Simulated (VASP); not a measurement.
Here is a VASP 6.6.1 calculation.

INCAR

```
SYSTEM = In
ALGO = Normal
EDIFF = 1E-6
ENCUT = 400
GGA = PE
GGA_COMPAT = .FALSE.
ISIF = 2
ISMEAR = 0
LASPH = .TRUE.
LCHARG = .FALSE.
LREAL = .FALSE.
LWAVE = .FALSE.
NBANDS = 26
NELM = 120
PREC = Accurate
SIGMA = 0.1
```

Contents of KPOINTS:

```
k-points
0
G
  9 9 4
  0 0 0
```

File POSCAR:

```
In
1.0
    3.4928801625      0.0000000000      0.0000000000
   -1.7464400812      3.0249229531      0.0000000000
    0.0000000000      0.0000000000     11.3548610000
In
3
Direct
    0.0000000000      0.0000000000      0.7495550000
    0.3333333300      0.6666666700      0.0084400000
    0.3333333300      0.6666666700      0.4905240000
```

Potentials or basis: VASP PAW PBE potentials, release 64 (In_d).

Launch:

```console
$ cat potpaw_PBE.64/In_d/POTCAR > POTCAR
$ mpirun -np 1 vasp_std > vasp.out
```

**Question.** What does it give for the pressure?

**Answer.** -2.9 GPa.

**Question.** Predict the band gap on the k mesh.

**Answer.** Zero (an odd number of electrons rules out a gap without spin polarisation).

**Question.** Predict the largest force.

**Answer.** 0.235 eV/Å.

Stress tensor (GPa, compression positive):
```
-3.21  0.00  0.00
 0.00 -3.21  0.00
 0.00  0.00 -2.25
```

Caveat: spin-orbit coupling is left out, which moves the levels of the heavy elements.

Run time: the PBE single point behind this (3 atoms in its input) took 60 s of wall time on one MPI rank of Intel Xeon Platinum 8488C (Sapphire Rapids). The host was shared with other jobs.
